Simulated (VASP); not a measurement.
Input of a VASP 6.6.1 run:

The input INCAR:

```
SYSTEM = TaAl2F
ALGO = Normal
EDIFF = 1E-6
ENCUT = 600
GGA = PE
GGA_COMPAT = .False.
ISIF = 2
ISMEAR = 0
LASPH = .True.
LCHARG = .True.
LELF = .True.
LREAL = .False.
LVHAR = .True.
LWAVE = .False.
NBANDS = 34
NELM = 120
PREC = Accurate
SIGMA = 0.2
```

The input KPOINTS:

```
k-points
0
Gamma
  4 4 4
  0 0 0
```

The input POSCAR:

```
TaAl2F
1.0
   -3.4465209156      3.4465209156      2.7608098045
    3.4465209156     -3.4465209156      2.7608098045
    3.4465209156      3.4465209156     -2.7608098045
Ta Al F
2 4 2
Direct
    0.7500000000      0.2500000000      0.5000000000
    0.2500000000      0.7500000000      0.5000000000
    0.7499937126      0.2499937126      0.9999874252
    0.2499937126      0.2500062874      0.5000000000
    0.2500062874      0.7500062874      0.0000125748
    0.7500062874      0.7499937126      0.5000000000
    0.2500000000      0.2500000000      0.0000000000
    0.7500000000      0.7500000000      0.0000000000
```

Potentials or basis: VASP PAW PBE potentials, release 64 (Ta_pv, Al, F).

Launch:

```bash
$ cat potpaw_PBE.64/Ta_pv/POTCAR potpaw_PBE.64/Al/POTCAR potpaw_PBE.64/F/POTCAR > POTCAR
$ mpirun -np 1 vasp_std > vasp.out
```

**Question.** What does it give for the pressure?

**Answer.** -0.1 GPa.

**Question.** What does it give for the band gap on the k mesh?

**Answer.** Zero (bands 24 and 25 overlap by 1.49 eV).

Stress tensor (GPa, compression positive):
```
 0.03  0.00  0.00
 0.00  0.03  0.00
 0.00  0.00 -0.42
```

Caveat: the k points lie up to 0.36 Å⁻¹ apart, too coarse for converged energies and pressures of a metal; spin-orbit coupling is left out, which moves the levels of the heavy elements.

Cost: the PBE single point behind this (8 atoms in its input) took 79 s of wall time on one MPI rank of Intel Xeon (Emerald Rapids). The host was shared, so the time is rough.
